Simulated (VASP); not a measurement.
# Ni3Sn4 in VASP: notebook

Ni3Sn4 is run at these levels: PBEsol; tasks: single point.

Everything below comes from runs of VASP 6.6.1. Logs are shortened: lines on timing, memory, paths and dates and some standing lists are left out, and cuts for length are marked.

## Step 1: The cell of the first run

The cell holds a disordered packing, 21 atoms: a = 7.014 Å, b = 7.556 Å, c = 7.363 Å, α = 91.26°, β = 89.85°, γ = 88.74°.

## Step 2: Single point, PBEsol

File INCAR:

```
  PREC = Accurate
  ENCUT = 520
  EDIFF = 1E-6
  ISMEAR = -1
  SIGMA = 0.0681
  LREAL = F
  LASPH = T
  NELM = 120
  ALGO = Normal
  ISIF = 2
  LWAVE = F
  LCHARG = F
  GGA = PS
  ISYM = 0
  NBANDS = 145
  GGA_COMPAT = F
```

File KPOINTS:

```
Automatic mesh
0
Gamma
  1 1 1
  0.25 0.25 0.25
```

File POSCAR:

```
Ni3Sn4
1.0
    7.0132400000      0.0802530000      0.0096480000
    0.0802530000      7.5548790000     -0.0822920000
    0.0096480000     -0.0822920000      7.3620710000
Ni Sn
9 12
Direct
    0.0868002181      0.5927015138      0.1436737223
    0.2731723875      1.0087800124      0.7658440074
    0.1239782771      0.0865038460      0.4854265100
    0.2645143974      0.3341094007      0.2153571320
    0.9670837556      0.2431655968      0.0920142117
    0.6790559731      0.4084688692      0.6752316282
    0.0288081977      0.9006397828      1.0096549609
    0.9073758818      0.9002602592      0.6742935316
    0.2723038473      0.3755245785      0.5923291803
    0.0065940997      0.2344802056      0.7661957111
    0.8059629175      0.9641745997      0.3370361310
    0.0280268598      0.5992956544      0.7853059057
    0.7081989897      0.0597002030      0.9525701593
    0.3799028132      0.8551931021      0.0661880670
    0.9565700022      0.3998830697      0.3935718890
    0.4107373240      0.3244668777      0.8971941774
    0.7310781367      0.6377084185      0.0490831804
    0.4938644924      0.1677866816      0.4269696254
    0.5225439859      0.5456400192      0.3500588767
    0.1798097719      0.7633238084      0.4620532236
    0.5962466813      0.7618292941      0.6711067943
```

Potentials or basis: VASP PAW PBE potentials, release 64 (Ni, Sn_d).

Command:

```bash
> cat potpaw_PBE.64/Ni/POTCAR potpaw_PBE.64/Sn_d/POTCAR > POTCAR
> mpirun -np 1 vasp_std > vasp.out
```

OUTCAR:

```text
PREC = Accurate
   ENCUT = 520
   EDIFF = 1E-6
   ISMEAR = -1
   LREAL = F
   LASPH = T
   NELM = 120
   ISIF = 2
   GGA = PS
   ISYM = 0

 ion  position               nearest neighbor table
   1  0.087  0.593  0.144-   4 2.36  15 2.55   7 2.57  17 2.61  12 2.67  20 2.74   5 2.81  14 2.95

   2  0.273  0.009  0.766-   3 2.40  10 2.50  14 2.62   7 2.63  16 2.75   8 2.79  20 2.96  21 2.98
                             9 3.08  18 3.20  13 3.38
   3  0.124  0.087  0.485-   2 2.40  10 2.46  20 2.47   8 2.53   9 2.55  11 2.66  18 2.71  15 2.72
                             4 2.94
   4  0.265  0.334  0.215-   1 2.36   5 2.39  16 2.55  15 2.56  18 2.57  19 2.62   9 2.79   3 2.94

   5  0.967  0.243  0.092-   4 2.39  10 2.41  15 2.49  13 2.52   7 2.67   1 2.81  11 3.04  17 3.40

   6  0.679  0.408  0.675-  16 2.59  10 2.71  21 2.72  15 2.84  19 2.84  18 2.88   9 2.93  12 2.97
                            17 3.25  13 3.37
   7  0.029  0.901  0.010-  14 2.52  13 2.57   1 2.57   8 2.61   2 2.63   5 2.67  12 2.78  11 2.89
                            17 2.93  10 3.13
   8  0.907  0.900  0.674-  21 2.44   3 2.53  12 2.56   7 2.61  11 2.64  20 2.64  10 2.71  13 2.72
                             2 2.79
   9  0.272  0.376  0.592-  18 2.48  16 2.48  10 2.53   3 2.55  15 2.66  12 2.75   4 2.79  19 2.85
                             6 2.93   2 3.08  20 3.16
  10  0.007  0.234  0.766-   5 2.41   3 2.46   2 2.50   9 2.53   8 2.71   6 2.71  12 2.76  13 2.86
                            15 3.06  16 3.08   7 3.13
  11  0.806  0.964  0.337-   8 2.64   3 2.66  18 2.72   7 2.89  13 3.01   5 3.04  20 3.15  17 3.27
                            21 3.29  15 3.50  14 3.69
  12  0.028  0.599  0.785-   8 2.56   1 2.67   9 2.75  10 2.76   7 2.78  17 2.85  20 2.92   6 2.97
                            15 3.27  21 3.36  16 3.47
  13  0.708  0.060  0.953-   5 2.52   7 2.57   8 2.72  10 2.86  16 2.89  14 2.93  11 3.01  21 3.14
                            17 3.28   6 3.37   2 3.38
  14  0.380  0.855  0.066-   7 2.52   2 2.62  13 2.93  17 2.93   1 2.95  19 3.31  20 3.33  21 3.33
                            18 3.62  11 3.69
  15  0.957  0.400  0.394-   5 2.49   1 2.55   4 2.56   9 2.66   3 2.72   6 2.84  10 3.06  20 3.22
                            19 3.23  12 3.27  11 3.50  17 3.50  18 3.73
  16  0.411  0.324  0.897-   9 2.48   4 2.55   6 2.59   2 2.75  13 2.89  10 3.08  17 3.47  12 3.47
                            18 3.68
  17  0.731  0.638  0.049-   1 2.61  19 2.76  12 2.85  14 2.93   7 2.93  21 3.10   6 3.25  11 3.27
                            13 3.28   5 3.40  16 3.47  15 3.50
  18  0.494  0.168  0.427-   9 2.48   4 2.57   3 2.71  11 2.72   6 2.88  19 2.93   2 3.20  14 3.62
                            21 3.65  16 3.68  15 3.73
  19  0.523  0.546  0.350-   4 2.62  17 2.76   6 2.84   9 2.85  21 2.90  18 2.93  20 2.99  15 3.23
                            14 3.31
  20  0.180  0.763  0.462-   3 2.47   8 2.64   1 2.74  12 2.92   2 2.96  19 2.99  11 3.15   9 3.16
                            15 3.22  21 3.30  14 3.33
  21  0.596  0.762  0.671-   8 2.44   6 2.72  19 2.90   2 2.98  17 3.10  13 3.14  11 3.29  20 3.30
                            14 3.33  12 3.36  18 3.65

IMPORTANT INFORMATION: All symmetrisations will be switched off!
NOSYMM: (Re-)initialisation of all symmetry stuff for point group C_1.

----------------------------------------------------------------------------------------

                                     Primitive cell

  volume of cell :     389.9776

  direct lattice vectors                    reciprocal lattice vectors
     7.013240000  0.080253000  0.009648000     0.142605089 -0.001517067 -0.000203842
     0.080253000  7.554879000 -0.082292000    -0.001517067  0.132397051  0.001481900
     0.009648000 -0.082292000  7.362071000    -0.000203842  0.001481900  0.135848176

  length of vectors
     7.013705791  7.555753385  7.362537230     0.142613304  0.132414035  0.135856411

  position of ions in fractional coordinates (direct lattice)
     0.086800218  0.592701514  0.143673722
     0.273172387  0.008780012  0.765844007
     0.123978277  0.086503846  0.485426510
     0.264514397  0.334109401  0.215357132
     0.967083756  0.243165597  0.092014212
     0.679055973  0.408468869  0.675231628
[... 13 lines left out ...]
     0.179809772  0.763323808  0.462053224
     0.596246681  0.761829294  0.671106794

  ion indices of the primitive-cell ions
   primitive index   ion index
                 1           1
                 2           2
                 3           3
                 4           4
                 5           5
                 6           6
[... 13 lines left out ...]
                20          20
                21          21

----------------------------------------------------------------------------------------

 KPOINTS: Automatic mesh

Automatic generation of k-mesh.
 Grid dimensions read from file:
 generate k-points for:    1    1    1

 Generating k-lattice:

  Cartesian coordinates                     Fractional coordinates (reciprocal lattice)
     0.142605089 -0.001517067 -0.000203842     1.000000000  0.000000000  0.000000000
    -0.001517067  0.132397051  0.001481900     0.000000000  1.000000000 -0.000000000
    -0.000203842  0.001481900  0.135848176    -0.000000000  0.000000000  1.000000000

  Length of vectors
     0.142613304  0.132414035  0.135856411

  Shift w.r.t. Gamma in fractional coordinates (k-lattice)
     0.250000000  0.250000000  0.250000000

 Subroutine IBZKPT returns following result:
 ===========================================

 Found      1 irreducible k-points:

 Following reciprocal coordinates:
            Coordinates               Weight
  0.250000  0.250000  0.250000      2.000000
   k-points           NKPTS =      1   k-points in BZ     NKDIM =      1   number of bands    NBANDS=    145
   number of dos      NEDOS =    301   number of ions     NIONS =     21
   total plane-waves  NPLWV = 169344
   dimension x,y,z NGX =    54 NGY =   56 NGZ =   56
   dimension x,y,z NGXF=   108 NGYF=  112 NGZF=  112
   ions per type =               9  12
   NGX,Y,Z   is equivalent  to a cutoff of  12.80, 12.32, 12.64 a.u.
   NGXF,Y,Z  is equivalent  to a cutoff of  25.60, 24.64, 25.29 a.u.
 SYSTEM =  unknown system
   PREC   = accura    normal or accurate (medium, high low for compatibility)
   ISTART =      0    job   : 0-new  1-cont  2-samecut
   ICHARG =      2    charge: 1-file 2-atom 10-const
   ISPIN  =      1    spin polarized calculation?
   LNONCOLLINEAR =      F non collinear calculations
   LSORBIT =      F    spin-orbit coupling
   LASPH  =      T    aspherical Exc in radial PAW
   ENCUT  =  520.0 eV  38.22 Ry    6.18 a.u.  13.04 14.05 13.69*2*pi/ulx,y,z
   NELM   =    120;   NELMIN=  2; NELMDL= -5     # of ELM steps
   EDIFF  = 0.1E-05   stopping-criterion for ELM
   LREAL  =      F    real-space projection
   EDIFFG = 0.1E-04   stopping-criterion for IOM
   NSW    =      0    number of steps for IOM
   IBRION =     -1    ionic relax: 0-MD 1-quasi-New 2-CG
   NFREE  =      0    steps in history (QN), initial steepest desc. (CG)
   ISIF   =      2    stress and relaxation
   ISYM   =      0    0-nonsym 1-usesym 2-fastsym
   POTIM  = 0.5000    time-step for ionic-motion
   TEBEG  =    0.0;   TEEND  =   0.0 temperature during run
   PSTRESS=    0.0 pullay stress
   NELECT =     258.0000    total number of electrons
   NUPDOWN=      -1.0000    fix difference up-down
   EMIN   =  10.00;   EMAX   =-10.00  energy-range for DOS
   EFERMI =   0.00;   METHOD = LEGACY
   ISMEAR =    -1;   SIGMA  =   0.07  broadening in eV -4-tet -1-fermi 0-gaus
   EFERMI_NEDOS =   21; number of points for ismear=-14 and -15
   IALGO  =     38    algorithm
   IMIX   =      4    mixing-type and parameters
     AMIX     =   0.40;   BMIX     =  1.00
     AMIX_MAG =   1.60;   BMIX_MAG =  1.00
  volume/ion in A,a.u.               =      18.57       125.32
  Fermi-wavevector in a.u.,A,eV,Ry     =   1.426488  2.695672 27.686070  2.034869
  Thomas-Fermi vector in A             =   2.546760
   LORBIT       =      0    0 simple, 1 ext, 2 COOP (PROOUT), +10 PAW based schemes
   GGA     = PS    functional components
   LHFCALC =     F    Hartree Fock is set to
   AEXX    =    0.0000 exact exchange contribution
   IVDW    =     0    specifies the selected vdW correction
   LEPSILON=     F    determine dielectric tensor
   LRPA    =     F    only Hartree local field effects (RPA)
 non-spin polarized calculation
  energy-cutoff  :      520.00
  volume of cell :      389.98
 maximum number of plane-waves:     10498
 NGX is ok and might be reduce to    54

 number of electron     258.0000000 magnetization

 Free energy of the ion-electron system (eV)
  ---------------------------------------------------
  ext. energy  EPLUGINS =         0.00000000
  ---------------------------------------------------
  free energy    TOTEN  =      -104.04052372 eV

  energy without entropy =     -103.96463376  energy(sigma->0) =     -104.00257874

 E-fermi :   9.2719     XC(G=0): -11.5600

 val. band max:        9.0757774302   @ k =   0.2500   0.2500   0.2500
 cond. band min:       9.4722231537   @ k =   0.2500   0.2500   0.2500
 fundamental gap:      0.3964457234
 Fermi energy:         9.2718774566

 k-point     1 :       0.2500    0.2500    0.2500
  band No.  band energies     occupation
      1     -12.6783      2.00000
      2     -12.5858      2.00000
      3     -12.5260      2.00000
      4     -12.5151      2.00000
      5     -12.4971      2.00000
      6     -12.4659      2.00000
[... 133 lines left out ...]
    140      11.2765      0.00000
    141      11.4195      0.00000
 [bands above 141 left out]

------------------------ aborting loop because EDIFF is reached ----------------------------------------

  FORCE on cell =-STRESS in cart. coord.  units (eV):
  Direction    XX          YY          ZZ          XY          YZ          ZX
  --------------------------------------------------------------------------------------
  -------------------------------------------------------------------------------------
  Total        6.3646141      8.4782567      6.1007886     -3.3655023     -2.5348419     -5.9847586
  in kB       26.1482755     34.8319296     25.0643790    -13.8267742    -10.4141024    -24.5876834
  external PRESSURE =      28.6815280 kB  Pullay stress =       0.0000000 kB

 VOLUME and BASIS-vectors are now :
 -----------------------------------------------------------------------------
  energy-cutoff  :      520.00
  volume of cell :      389.98
      direct lattice vectors                 reciprocal lattice vectors
     7.013240000  0.080253000  0.009648000     0.142605089 -0.001517067 -0.000203842
     0.080253000  7.554879000 -0.082292000    -0.001517067  0.132397051  0.001481900
     0.009648000 -0.082292000  7.362071000    -0.000203842  0.001481900  0.135848176

 POSITION                                       TOTAL-FORCE (eV/Angst)
 -----------------------------------------------------------------------------------
      0.65770      4.47293      1.00980         0.007583      0.203807     -0.609221
      1.92392      0.02523      5.64011         0.632241     -0.626826      0.204205
      0.88112      0.62353      3.56782         0.228998      0.844096     -1.611299
      1.88399      2.52766      1.56053         0.731475     -0.180309      0.801247
      6.80279      1.90713      0.66674         0.138691     -0.600865      0.614904
      4.80168      3.08486      4.94404         0.056739      0.145590     -0.236512
[... 13 lines left out ...]
      1.32677      5.74323      3.34059         0.217914     -0.227021     -0.277127
      4.24923      5.74815      4.88380        -0.488481      0.330753      0.417195
 -----------------------------------------------------------------------------------
    total drift:                                0.001829      0.000171      0.001362

  FREE ENERGIE OF THE ION-ELECTRON SYSTEM (eV)
  ---------------------------------------------------
  free  energy   TOTEN  =      -104.0405237238 eV

  energy  without entropy=     -103.9646337590  energy(sigma->0) =     -104.00257874
```

It took 5 min on 1 thread of Intel Xeon (Emerald Rapids), shared host; peak memory 0.4 GiB.

What came out:

| Quantity | Value |
| --- | --- |
| Free energy | -104.0405 eV |
| Pressure | 2.9 GPa |
| Largest force | 1.833 eV/Å |

Forces on the atoms (eV/Å):
```
Ni   0.008  0.204 -0.609
Ni   0.632 -0.627  0.204
Ni   0.229  0.844 -1.611
Ni   0.731 -0.180  0.801
Ni   0.139 -0.601  0.615
Ni   0.057  0.146 -0.237
Ni  -0.297 -0.215 -0.096
Ni   0.633  0.635  0.204
Ni   0.270  0.757 -0.282
Sn  -0.791 -1.146 -0.227
Sn   1.444  0.021  0.163
Sn   0.622  1.211  0.046
Sn  -0.275 -0.084 -0.849
Sn  -1.133  0.202 -0.070
Sn  -0.686 -0.372  0.247
Sn  -0.246 -0.069  0.550
Sn   0.683 -0.038 -0.151
Sn  -1.049 -0.394  0.575
Sn  -0.701 -0.398  0.586
Sn   0.218 -0.227 -0.277
Sn  -0.488  0.331  0.417
```

Caveat: the k points lie up to 0.90 Å⁻¹ apart, too coarse for converged energies, forces and pressures; the atoms stand as in a frame of molecular dynamics; the PAW data sets were made with another functional, which shifts forces and pressure a little; spin-orbit coupling is left out, which moves the levels of the heavy elements. Spin polarisation is off, so any magnetic state and its effect on volume and gap are missing.

## Step 3: Single point, PBEsol

File INCAR:

```
SYSTEM = Ni3Sn4
PREC = Accurate
ENCUT = 520
EDIFF = 1E-6
ISMEAR = -1
SIGMA = 0.05
LREAL = .False.
LASPH = .True.
NELM = 120
ALGO = Normal
ISIF = 2
LWAVE = .False.
LCHARG = .False.
GGA = PS
NBANDS = 145
ISYM = 0
GGA_COMPAT = .False.
```

KPOINTS is that of step 2.

File POSCAR:

```
Ni3Sn4
1.0
    7.0132400000      0.0802530000      0.0096480000
    0.0802530000      7.5548790000     -0.0822920000
    0.0096480000     -0.0822920000      7.3620710000
Ni Sn
9 12
Direct
    0.0834279985      0.5915402954      0.1465112359
    0.2870110808     -0.0035272834      0.7682921898
    0.1256593608      0.0975327474      0.4782803376
    0.2646246376      0.3277842270      0.2326118454
    0.9723111269      0.2439615434      0.1012713984
    0.6818100614      0.4085580801      0.6701278700
    0.0278505833      0.8963895217      0.0106992970
    0.9333360385      0.9075687541      0.6709417529
    0.2652972860      0.3876693808      0.5848705480
    0.0105487097      0.2299152150      0.7600519486
    0.8127020696      0.9659348498      0.3407098031
    0.0209548906      0.6047001720      0.7785364762
    0.7054757505      0.0604100944      0.9513014527
    0.3774542053      0.8557796995      0.0664574065
    0.9529896909      0.3890500158      0.3989582903
    0.4099642776      0.3257578491      0.9058960352
    0.7320295718      0.6372337316      0.0484045341
    0.4865511092      0.1594501767      0.4294096361
    0.5198257777      0.5482072649      0.3537297852
    0.1820472792      0.7624527053      0.4594343583
    0.5955804150      0.7709613266      0.6694289949
```

Potentials or basis: VASP PAW PBE potentials, release 64 (Ni, Sn_d).

Command:

```bash
> cat potpaw_PBE.64/Ni/POTCAR potpaw_PBE.64/Sn_d/POTCAR > POTCAR
> mpirun -np 1 vasp_std > vasp.out
```

It took 3.9 min on 1 thread of Intel Xeon (Emerald Rapids), shared host; peak memory 0.4 GiB.

The run converged. Its results:

| Property | Result |
| --- | --- |
| Free energy | -104.5964 eV |
| Pressure | 2.3 GPa |
| Largest force | 1.540 eV/Å |

Forces on the atoms (eV/Å):
```
Ni   0.143 -0.176 -0.488
Ni   0.300 -0.091 -0.282
Ni   0.556 -0.027 -1.436
Ni   0.628  0.311  0.130
Ni   0.024 -0.958 -0.428
Ni  -0.138  0.218 -0.020
Ni  -0.485 -0.041 -0.170
Ni  -0.469  0.237  0.302
Ni   0.720  0.634  0.347
Sn  -0.583 -0.755  1.090
Sn   1.050  0.067 -0.128
Sn   0.625  0.530  0.300
Sn   0.240  0.053 -0.655
Sn  -0.942  0.025  0.171
Sn  -1.136  0.395 -0.025
Sn  -0.578  0.087 -0.023
Sn   0.481 -0.062 -0.020
Sn  -0.516 -0.245  0.791
Sn  -0.415 -0.626  0.480
Sn   0.297 -0.010 -0.379
Sn   0.198  0.433  0.445
```

Stress tensor (GPa, compression positive):
```
 1.98 -1.40 -2.35
-1.40  3.13 -0.98
-2.35 -0.98  1.90
```

Levels at points of the mesh, in eV from the Fermi level:
| k point | band 127 | band 128 | band 129 | band 130 | band 131 | band 132 |
| --- | --- | --- | --- | --- | --- | --- |
| (0.25, 0.25, 0.25) | -0.55 | -0.33 | -0.18 | 0.19 | 0.29 | 0.36 |

Caveat: the k points lie up to 0.90 Å⁻¹ apart, too coarse for converged energies, forces and pressures; the atoms stand as in a frame of molecular dynamics; the PAW data sets were made with another functional, which shifts forces and pressure a little; spin-orbit coupling is left out, which moves the levels of the heavy elements. Spin polarisation is off, so any magnetic state and its effect on volume and gap are missing.

(Continued in part 2 of 2.)
